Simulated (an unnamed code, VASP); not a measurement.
RbCl: VASP beside the unnamed code

INCAR

```
SYSTEM = RbCl
  ALGO = Normal
  EDIFF = 1E-6
  ENCUT = 500
  GGA = CA
  GGA_COMPAT = .False.
  ISIF = 2
  ISMEAR = -1
  LASPH = .True.
  LCHARG = .False.
  LREAL = .False.
  LWAVE = .False.
  NBANDS = 15
  NELM = 120
  PREC = Accurate
  SIGMA = 0.05
```

File KPOINTS:

```
k-points
0
Gamma
  7 7 7
  0 0 0
```

Contents of POSCAR:

```
RbCl
1.0
    0.0000000000      3.3382123806      3.3382123806
    3.3382123806      0.0000000000      3.3382123806
    3.3382123806      3.3382123806      0.0000000000
Rb Cl
1 1
Direct
    0.0000000000      0.0000000000      0.0000000000
    0.5000000000      0.5000000000      0.5000000000
```

File input.yaml:

```yaml
crystal:
  lattice:
    - [0.0, 3.3382123806, 3.3382123806]
    - [3.3382123806, 0.0, 3.3382123806]
    - [3.3382123806, 3.3382123806, 0.0]
  atoms:
    - { symbol: Rb, position: [0.0, 0.0, 0.0] }
    - { symbol: Cl, position: [0.5, 0.5, 0.5] }
hamiltonian:
  xc: lda
  pseudopotentials: { kind: paw }
kpoints:
  mp_grid: { grid: [7, 7, 7] }
scf:
  occupations: { method: fermi_dirac, width: 0.05 }
output:
  forces: true
  stress: true
  eigenvalues: true
```

Alike in both runs: task single point; functional LDA; k mesh 7 × 7 × 7; occupations fermi-dirac, width 0.05 eV; no spin polarisation.

|  | VASP | unnamed code |
| --- | --- | --- |
| version | VASP 6.6.1 | unnamed code |
| potentials or method | VASP PAW LDA potentials, release 64 (Rb_sv, Cl) | unnamed-code PAW |
| plane-wave cutoff (eV) | 500 | 420 |
| valence electrons in the cell | 16 | 16 |

|  | VASP | unnamed code | unnamed code less VASP |
| --- | --- | --- | --- |
| gap on the k mesh at the Fermi level (eV) | 4.43 | 4.42 | -0.007 |
| least direct gap on the mesh (eV) | 4.43 | 4.42 | -0.007 |
| pressure (GPa) | -2.1 | -2.1 | 0.00 |

LDA's correlation is that of Perdew and Zunger in VASP and of Perdew and Wang (1992) in the unnamed code.

Noted on the unnamed code's run: odd divisions of the mesh miss points on the zone boundary, where band edges often lie, so the gap on the mesh can be too wide.

Run times:

- unnamed code: 0.79 s of wall time on 1 thread of an Intel Xeon at 2.3 GHz, started by `dft run input.yaml --threads 1 --pin off --max-ram 3584MiB --backend cpu --events-out ev --progress --plain --runs-dir out`.

Each time is that of a single run on a host shared with other jobs, which can slow it. A run may also have computed things that aren't shown. The unnamed code was a development build.
